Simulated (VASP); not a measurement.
Write the native input for VASP 6.6.1 that does the following.

| Quantity | Value |
| --- | --- |
| Task | single point |
| Functional | PBE |
| Potentials or basis | VASP PAW PBE potentials, release 64 (Cd, F) |
| Cutoff | 520 eV |
| k mesh | 6 × 6 × 6 |
| Occupations | gaussian, width 0.1 eV |
| Spin | no spin polarisation |
| Dipole correction | no |
| Further INCAR settings | ALGO = Normal; EDIFF = 1e-06; NBANDS = 53 |

The structure of Cd3F lies in POSCAR:

```
Cd3F
1.0
    3.2260640152      1.8625689276      4.6344157364
   -3.2260640152      1.8625689276      4.6344157364
    0.0000000000     -3.7251378551      4.6344157364
Cd F
6 2
Direct
    0.0271718006      0.4728281994      0.7500000000
    0.7500000000      0.0271718006      0.4728281994
    0.4728281994      0.7500000000      0.0271718006
    0.9728281994      0.5271718006      0.2500000000
    0.2500000000      0.9728281994      0.5271718006
    0.5271718006      0.2500000000      0.9728281994
    0.5000000000      0.5000000000      0.5000000000
    0.0000000000      0.0000000000      0.0000000000
```

These files were run (other wordings do the same):

INCAR

```
SYSTEM = Cd3F
  PREC = Accurate
  ENCUT = 520
  EDIFF = 1E-6
  ISMEAR = 0
  SIGMA = 0.1
  LREAL = .FALSE.
  LASPH = .TRUE.
  NELM = 80
  ALGO = Normal
  ISIF = 2
  LWAVE = .FALSE.
  LCHARG = .TRUE.
  GGA = PE
  LELF = .TRUE.
  LVHAR = .TRUE.
  NBANDS = 53
```

KPOINTS

```
regular mesh
0
G
  6 6 6
  0 0 0
```

Potentials or basis: VASP PAW PBE potentials, release 64 (Cd, F).

Run with:

```bash
$ cat potpaw_PBE.64/Cd/POTCAR potpaw_PBE.64/F/POTCAR > POTCAR
$ mpirun -np 1 vasp_std > vasp.out
```

Results of the run:

- Pressure: 0.2 GPa
- Band gap on the k mesh: zero (band 43 reaches 2.29 eV, above the bottom of band 44 at 1.05 eV)

It took 4.9 min on 1 thread of Oxide Virtual Turin-like Processor (shared host), peak memory 0.4 GiB.
